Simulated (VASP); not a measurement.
# InSe (C2/m) in VASP: further runs

The runs below take InSe through single point, relaxation of cell and atoms, with PBE, PBE+D3(BJ).

All numbers are computed with VASP 6.6.1; they aren't measurements. Logs are shortened: lines on timing, memory, paths and dates and some standing lists are left out, and cuts for length are marked.

### Step 1. The cell of the first run

It takes space group C2/m (No. 12, monoclinic). The conventional cell has a = 11.653 Å, b = 4.109 Å, c = 5.073 Å, α = 90.00°, β = 109.86°, γ = 90.00°. Within 3.5 Å of In (site symmetry m) lie 3 Se at 2.68 to 2.69 Å and 1 In at 2.80 Å. Within 4.2 Å of Se (site symmetry m) lie 7 In at 2.68 to 4.18 Å and 7 Se at 3.55 to 4.11 Å.

### Step 2. Single point, PBE

Input file INCAR:

```
PREC     = Accurate       # precision mode
ENCUT    = 520            # plane-wave cutoff, eV
EDIFF    = 1E-6           # SCF threshold, eV
ISMEAR   = -1             # smearing method
SIGMA    = 0.05           # smearing width, eV
LREAL    = False          # projectors in reciprocal space
LASPH    = True           # aspherical terms in the spheres
NELM     = 60             # most SCF steps
ALGO     = Normal         # electronic algorithm
ISIF     = 2              # what is computed and relaxed
LWAVE    = False          # write WAVECAR
LCHARG   = False          # write CHGCAR
GGA      = PE             # functional
NBANDS   = 27             # bands
```

Input file KPOINTS:

```
regular mesh
0
Gamma
  7 7 6
```

Input file POSCAR:

```
InSe
1.0
    5.8263928781     -2.0546489550      0.0000000000
    5.8263928781      2.0546489550      0.0000000000
   -1.7232330140      0.0000000000      4.7713478577
In Se
2 2
Direct
    0.8882032500      0.8882032500      0.0468413600
    0.1117967500      0.1117967500      0.9531586400
    0.6609275900      0.6609275900      0.6689556200
    0.3390724100      0.3390724100      0.3310443800
```

Potentials or basis: VASP PAW PBE potentials, release 64 (In_d, Se).

The run is started by

```sh
> cat potpaw_PBE.64/In_d/POTCAR potpaw_PBE.64/Se/POTCAR > POTCAR
> mpirun -np 1 vasp_std > vasp.out
```

OUTCAR:

```text
PREC = Accurate
   ENCUT = 520
   EDIFF = 1E-6
   ISMEAR = -1
   LREAL = False
   LASPH = True
   NELM = 60
   ISIF = 2
   GGA = PE

 ion  position               nearest neighbor table
   1  0.888  0.888  0.047-   4 2.68   4 2.68   3 2.69   2 2.80   2 3.71   2 3.71
   2  0.112  0.112  0.953-   3 2.68   3 2.68   4 2.69   1 2.80   1 3.71   1 3.71
   3  0.661  0.661  0.669-   2 2.68   2 2.68   1 2.69
   4  0.339  0.339  0.331-   1 2.68   1 2.68   2 2.69

  LATTYP: Found a base centered monoclinic cell.
 ALAT       =    11.6527857562
 B/A-ratio  =     0.3526451096
 C/A-ratio  =     0.4353462338
 COS(beta)  =    -0.3396874117

  Lattice vectors:

 A1 = (   5.8263928781,  -2.0546489550,   0.0000000000)
 A2 = (   5.8263928781,   2.0546489550,   0.0000000000)
 A3 = (  -1.7232330140,   0.0000000000,   4.7713478577)

Analysis of symmetry for initial positions (statically):
=====================================================================
 Subroutine PRICEL returns:
 Original cell was already a primitive cell.

 Routine SETGRP: Setting up the symmetry group for a
 base centered monoclinic supercell.

 Subroutine GETGRP returns: Found  4 space group operations
 (whereof  4 operations were pure point group operations)
 out of a pool of  4 trial point group operations.

The static configuration has the point symmetry C_2h.

Analysis of symmetry for dynamics (positions and initial velocities):
=====================================================================
 Subroutine PRICEL returns:
 Original cell was already a primitive cell.

 Routine SETGRP: Setting up the symmetry group for a
 base centered monoclinic supercell.

 Subroutine GETGRP returns: Found  4 space group operations
 (whereof  4 operations were pure point group operations)
 out of a pool of  4 trial point group operations.

The dynamic configuration has the point symmetry C_2h.

 Subroutine INISYM returns: Found  4 space group operations
 (whereof  4 operations are pure point group operations),
 and found     1 'primitive' translations

----------------------------------------------------------------------------------------

                                     Primitive cell

  volume of cell :     114.2374

  direct lattice vectors                    reciprocal lattice vectors
     5.826392878 -2.054648955  0.000000000     0.085816389 -0.243350573  0.030993681
     5.826392878  2.054648955  0.000000000     0.085816389  0.243350573  0.030993681
    -1.723233014  0.000000000  4.771347858     0.000000000  0.000000000  0.209584384

  length of vectors
     6.178060885  6.178060885  5.072996393     0.259893367  0.259893367  0.209584384

  position of ions in fractional coordinates (direct lattice)
     0.888203250  0.888203250  0.046841360
     0.111796750  0.111796750  0.953158640
     0.660927590  0.660927590  0.668955620
     0.339072410  0.339072410  0.331044380

  ion indices of the primitive-cell ions
   primitive index   ion index
                 1           1
                 2           2
                 3           3
                 4           4

----------------------------------------------------------------------------------------

 KPOINTS: regular mesh

Automatic generation of k-mesh.
 Grid dimensions read from file:
 generate k-points for:    7    7    6

 Generating k-lattice:

  Cartesian coordinates                     Fractional coordinates (reciprocal lattice)
     0.012259484 -0.034764368  0.004427669     0.142857143  0.000000000  0.000000000
     0.012259484  0.034764368  0.004427669     0.000000000  0.142857143  0.000000000
     0.000000000  0.000000000  0.034930731     0.000000000  0.000000000  0.166666667

  Length of vectors
     0.037127624  0.037127624  0.034930731

  Shift w.r.t. Gamma in fractional coordinates (k-lattice)
     0.000000000  0.000000000  0.000000000

 Subroutine IBZKPT returns following result:
 ===========================================

 Found     88 irreducible k-points:

 Following reciprocal coordinates:
            Coordinates               Weight
  0.000000  0.000000  0.000000      1.000000
  0.142857  0.000000  0.000000      4.000000
  0.285714  0.000000  0.000000      4.000000
  0.428571  0.000000  0.000000      4.000000
  0.142857  0.142857  0.000000      2.000000
  0.285714  0.142857 -0.000000      4.000000
[... 16 lines left out ...]
 -0.142857  0.000000  0.166667      4.000000
  0.142857  0.142857  0.166667      2.000000
 [... further k-points ...]
   k-points           NKPTS =     88   k-points in BZ     NKDIM =     88   number of bands    NBANDS=     27
   number of dos      NEDOS =    301   number of ions     NIONS =      4
   total plane-waves  NPLWV =  92160
   dimension x,y,z NGX =    48 NGY =   48 NGZ =   40
   dimension x,y,z NGXF=    96 NGYF=   96 NGZF=   80
   ions per type =               2   2
   NGX,Y,Z   is equivalent  to a cutoff of  12.92, 12.92, 13.11 a.u.
   NGXF,Y,Z  is equivalent  to a cutoff of  25.83, 25.83, 26.22 a.u.
 SYSTEM =  unknown system
   PREC   = accura    normal or accurate (medium, high low for compatibility)
   ISTART =      0    job   : 0-new  1-cont  2-samecut
   ICHARG =      2    charge: 1-file 2-atom 10-const
   ISPIN  =      1    spin polarized calculation?
   LNONCOLLINEAR =      F non collinear calculations
   LSORBIT =      F    spin-orbit coupling
   LASPH  =      T    aspherical Exc in radial PAW
   ENCUT  =  520.0 eV  38.22 Ry    6.18 a.u.  11.49 11.49  9.43*2*pi/ulx,y,z
   NELM   =     60;   NELMIN=  2; NELMDL= -5     # of ELM steps
   EDIFF  = 0.1E-05   stopping-criterion for ELM
   LREAL  =      F    real-space projection
   EDIFFG = 0.1E-04   stopping-criterion for IOM
   NSW    =      0    number of steps for IOM
   IBRION =     -1    ionic relax: 0-MD 1-quasi-New 2-CG
   NFREE  =      0    steps in history (QN), initial steepest desc. (CG)
   ISIF   =      2    stress and relaxation
   ISYM   =      2    0-nonsym 1-usesym 2-fastsym
   POTIM  = 0.5000    time-step for ionic-motion
   TEBEG  =    0.0;   TEEND  =   0.0 temperature during run
   PSTRESS=    0.0 pullay stress
   NELECT =      38.0000    total number of electrons
   NUPDOWN=      -1.0000    fix difference up-down
   EMIN   =  10.00;   EMAX   =-10.00  energy-range for DOS
   EFERMI =   0.00;   METHOD = LEGACY
   ISMEAR =    -1;   SIGMA  =   0.05  broadening in eV -4-tet -1-fermi 0-gaus
   EFERMI_NEDOS =   21; number of points for ismear=-14 and -15
   IALGO  =     38    algorithm
   IMIX   =      4    mixing-type and parameters
     AMIX     =   0.40;   BMIX     =  1.00
     AMIX_MAG =   1.60;   BMIX_MAG =  1.00
  volume/ion in A,a.u.               =      28.56       192.73
  Fermi-wavevector in a.u.,A,eV,Ry     =   1.134314  2.143542 17.506177  1.286668
  Thomas-Fermi vector in A             =   2.271018
   LORBIT       =      0    0 simple, 1 ext, 2 COOP (PROOUT), +10 PAW based schemes
   GGA     = PE    functional components
   LHFCALC =     F    Hartree Fock is set to
   AEXX    =    0.0000 exact exchange contribution
   IVDW    =     0    specifies the selected vdW correction
   LEPSILON=     F    determine dielectric tensor
   LRPA    =     F    only Hartree local field effects (RPA)
 non-spin polarized calculation
  energy-cutoff  :      520.00
  volume of cell :      114.24
 maximum number of plane-waves:      3097
 NGX is ok and might be reduce to    48

 number of electron      38.0000006 magnetization

 Free energy of the ion-electron system (eV)
  ---------------------------------------------------
  ext. energy  EPLUGINS =         0.00000000
  ---------------------------------------------------
  free energy    TOTEN  =       -14.05612056 eV

  energy without entropy =      -14.05612033  energy(sigma->0) =      -14.05612044

 E-fermi :   4.5216     XC(G=0):  -9.0774

 val. band max:        3.9300081788   @ k =  -0.4286  -0.4286   0.1667
 cond. band min:       5.0663809424   @ k =   0.0000   0.0000   0.5000
 fundamental gap:      1.1363727636
 Fermi energy:         4.5215646865

 k-point     1 :       0.0000    0.0000    0.0000
  band No.  band energies     occupation
      1     -10.5655      2.00000
      2     -10.4560      2.00000
      3     -10.2722      2.00000
      4     -10.2440      2.00000
      5     -10.2059      2.00000
      6     -10.2034      2.00000
[... 19 lines left out ...]
     26      10.6802      0.00000
     27      12.2096      0.00000

 k-point     2 :       0.1429    0.0000    0.0000
  band No.  band energies     occupation
      1     -10.5609      2.00000
      2     -10.4535      2.00000
      3     -10.3371      2.00000
      4     -10.2295      2.00000
      5     -10.2224      2.00000
      6     -10.1904      2.00000
[... 19 lines left out ...]
     26      10.5846      0.00000
     27      12.5483      0.00000

 k-point     3 :       0.2857    0.0000    0.0000
  band No.  band energies     occupation
      1     -10.5568      2.00000
      2     -10.4561      2.00000
      3     -10.4158      2.00000
      4     -10.2567      2.00000
      5     -10.2081      2.00000
      6     -10.1902      2.00000
[... 19 lines left out ...]
     26      11.3519      0.00000
     27      11.6413      0.00000

 k-point     4 :       0.4286    0.0000    0.0000
  band No.  band energies     occupation
      1     -10.5694      2.00000
      2     -10.4777      2.00000
      3     -10.4210      2.00000
      4     -10.2847      2.00000
      5     -10.2073      2.00000
      6     -10.1978      2.00000
[... 19 lines left out ...]
     26      10.8208      0.00000
     27      12.3255      0.00000
[... 516 lines left out ...]
      4     -10.2590      2.00000
      5     -10.2068      2.00000
      6     -10.1882      2.00000
[... 19 lines left out ...]
     26      11.2096      0.00000
     27      11.5005      0.00000

 k-point    23 :      -0.1429    0.0000    0.1667
  band No.  band energies     occupation
      1     -10.5644      2.00000
      2     -10.4531      2.00000
      3     -10.3381      2.00000
      4     -10.2286      2.00000
      5     -10.2245      2.00000
      6     -10.1908      2.00000
[... 19 lines left out ...]
     26      10.2811      0.00000
     27      12.2548      0.00000

 k-point    24 :       0.1429    0.1429    0.1667
  band No.  band energies     occupation
      1     -10.5626      2.00000
      2     -10.4532      2.00000
      3     -10.2848      2.00000
      4     -10.2410      2.00000
      5     -10.2118      2.00000
      6     -10.2096      2.00000
[... 19 lines left out ...]
     26      10.5925      0.00000
     27      11.8598      0.00000

 [... further k-points ...]

------------------------ aborting loop because EDIFF is reached ----------------------------------------

  FORCE on cell =-STRESS in cart. coord.  units (eV):
  Direction    XX          YY          ZZ          XY          YZ          ZX
  --------------------------------------------------------------------------------------
  -------------------------------------------------------------------------------------
  Total        1.0675339      1.1617021      1.1109702      0.0000000      0.0000000      0.0383351
  in kB       14.9721372     16.2928441     15.5813303      0.0000000      0.0000000      0.5376484
  external PRESSURE =      15.6154372 kB  Pullay stress =       0.0000000 kB

 VOLUME and BASIS-vectors are now :
 -----------------------------------------------------------------------------
  energy-cutoff  :      520.00
  volume of cell :      114.24
      direct lattice vectors                 reciprocal lattice vectors
     5.826392878 -2.054648955  0.000000000     0.085816389 -0.243350573  0.030993681
     5.826392878  2.054648955  0.000000000     0.085816389  0.243350573  0.030993681
    -1.723233014  0.000000000  4.771347858     0.000000000  0.000000000  0.209584384

 POSITION                                       TOTAL-FORCE (eV/Angst)
 -----------------------------------------------------------------------------------
     10.26932      0.00000      0.22350         0.070530      0.000000     -0.031079
     -0.33977      0.00000      4.54785        -0.070530      0.000000      0.031079
      6.54888      0.00000      3.19182         0.017502      0.000000     -0.251652
      3.38067      0.00000      1.57953        -0.017502      0.000000      0.251652
 -----------------------------------------------------------------------------------
    total drift:                               -0.000000     -0.000000      0.000000

  FREE ENERGIE OF THE ION-ELECTRON SYSTEM (eV)
  ---------------------------------------------------
  free  energy   TOTEN  =       -14.0561205622 eV

  energy  without entropy=      -14.0561203264  energy(sigma->0) =      -14.05612044
```

It took 10 min on 1 thread of AMD EPYC, shared host; peak memory 0.41 GiB.

Results:

* Free energy: -14.0561 eV
* Pressure: 1.6 GPa
* Largest force: 0.252 eV/Å
* Band gap on the k mesh: 1.14 eV (least direct gap 1.22 eV)

Forces in eV/Å, atoms in the order of the input:
```
In   0.071  0.000 -0.031
In  -0.071  0.000  0.031
Se   0.018  0.000 -0.252
Se  -0.018  0.000  0.252
```

Caveat: spin-orbit coupling is left out, which moves the levels of the heavy elements.

### Step 3. Relaxation of cell and atoms, PBE+D3(BJ)

Input file INCAR:

```
PREC = Accurate
ENCUT = 600
EDIFF = 1E-6
ISMEAR = -1
SIGMA = 0.05
LREAL = False
LASPH = True
NELM = 60
ALGO = Normal
ISIF = 3
LWAVE = False
LCHARG = False
GGA = PE
IVDW = 12
IBRION = 2
NSW = 60
EDIFFG = -0.01
```

KPOINTS is that of step 2.

POSCAR is that of step 2.

Potentials or basis: VASP PAW PBE potentials, release 64 (In_d, Se).

The run is started by

```sh
> cat potpaw_PBE.64/In_d/POTCAR potpaw_PBE.64/Se/POTCAR > POTCAR
> mpirun -np 1 vasp_std > vasp.out
```

Wall time 1.6 h (1 thread of Intel Xeon Platinum 8259CL at 2.50GHz (Skylake/Cascade Lake), shared host); peak memory 0.52 GiB.

The run converged. Its results:

```
Free energy                           : -15.3616 eV
Relaxed volume                        : 25.90 Å³/atom
Relaxed cell                          : a = 6.294 Å, b = 6.294 Å, c = 4.500 Å, α = 109.56°, β = 109.56°, γ = 38.43°
Space group after relaxing (to 0.1 Å) : C2/m (No. 12)
Energy gained by relaxing             : 16.9 meV/atom
Ionic steps                           : 36
Pressure after relaxing               : 0.0 GPa
Largest force after relaxing          : 0.006 eV/Å
Band gap on the k mesh                : 0.64 eV (least direct gap 1.07 eV)
Dispersion energy per atom            : -0.344 eV
```

Forces in eV/Å, atoms in the order of the input:
```
In   0.001  0.000 -0.003
In  -0.001  0.000  0.003
Se  -0.001  0.000  0.006
Se   0.001  0.000 -0.006
```

The path:
```tsv
step	energy change (eV)	largest force (eV/Å)	pressure (GPa)	volume (Å³)
1	0.0000	0.2653	-0.28	114.24
2	-0.0077	0.1981	-0.26	113.42
3	-0.0110	0.3946	-0.08	110.98
4	-0.0133	0.2389	-0.15	111.95
5	-0.0181	0.2014	-0.08	111.39
6	-0.0293	0.0900	0.16	109.71
7	-0.0371	0.1380	0.78	106.38
8	-0.0426	0.1144	0.36	106.34
9	-0.0452	0.1145	-0.09	106.28
10	-0.0489	0.1000	-0.09	106.13
11	-0.0557	0.0645	-0.06	105.75
12	-0.0560	0.2305	0.01	104.91
13	-0.0580	0.1340	-0.02	105.33
14	-0.0597	0.0739	0.06	105.16
15	-0.0597	0.0769	0.09	105.14
16	-0.0608	0.0699	-0.06	105.33
17	-0.0615	0.0581	-0.34	105.67
18	-0.0621	0.0551	-0.32	105.54
19	-0.0634	0.0516	-0.18	105.16
20	-0.0642	0.0669	0.09	104.40
21	-0.0642	0.0619	0.03	104.54
22	-0.0647	0.0479	0.00	104.47
23	-0.0658	0.0292	-0.04	104.27
24	-0.0664	0.0800	-0.14	103.87
25	-0.0667	0.0702	-0.11	103.73
26	-0.0671	0.0402	0.04	103.32
27	-0.0671	0.0373	0.05	103.28
28	-0.0671	0.0315	0.07	103.20
29	-0.0671	0.0345	0.06	103.24
30	-0.0672	0.0357	0.05	103.26
31	-0.0673	0.0280	0.04	103.32
32	-0.0674	0.0269	-0.01	103.49
33	-0.0674	0.0287	-0.02	103.53
34	-0.0675	0.0221	-0.01	103.53
35	-0.0676	0.0110	0.03	103.52
36	-0.0676	0.0059	-0.01	103.60
```

Final structure:
```cif
data_structure
_symmetry_space_group_name_H-M 'P 1'
_symmetry_Int_Tables_number 1
_cell_length_a 6.2942
_cell_length_b 6.2942
_cell_length_c 4.4997
_cell_angle_alpha 109.558
_cell_angle_beta 109.558
_cell_angle_gamma 38.427
_cell_volume 103.60
loop_
_atom_site_label
_atom_site_type_symbol
_atom_site_fract_x
_atom_site_fract_y
_atom_site_fract_z
_atom_site_occupancy
In1 In 0.88502 0.88502 0.02077 1
In2 In 0.11498 0.11498 0.97923 1
Se1 Se 0.65310 0.65310 0.63319 1
Se2 Se 0.34690 0.34690 0.36681 1
```

Levels at points of the mesh, in eV from the valence-band top:
```csv
k point,band 15,band 16,band 17,band 18,band 19,band 20,band 21,band 22,band 23
"(0.00, 0.00, 0.00)",-3.71,-2.64,-2.43,-1.89,-1.61,2.43,3.52,4.03,4.97
"(0.00, 0.00, 0.50)",-2.01,-1.88,-1.80,-1.29,-0.25,0.82,2.39,3.28,3.30
```

Caveat: spin-orbit coupling is left out, which moves the levels of the heavy elements.
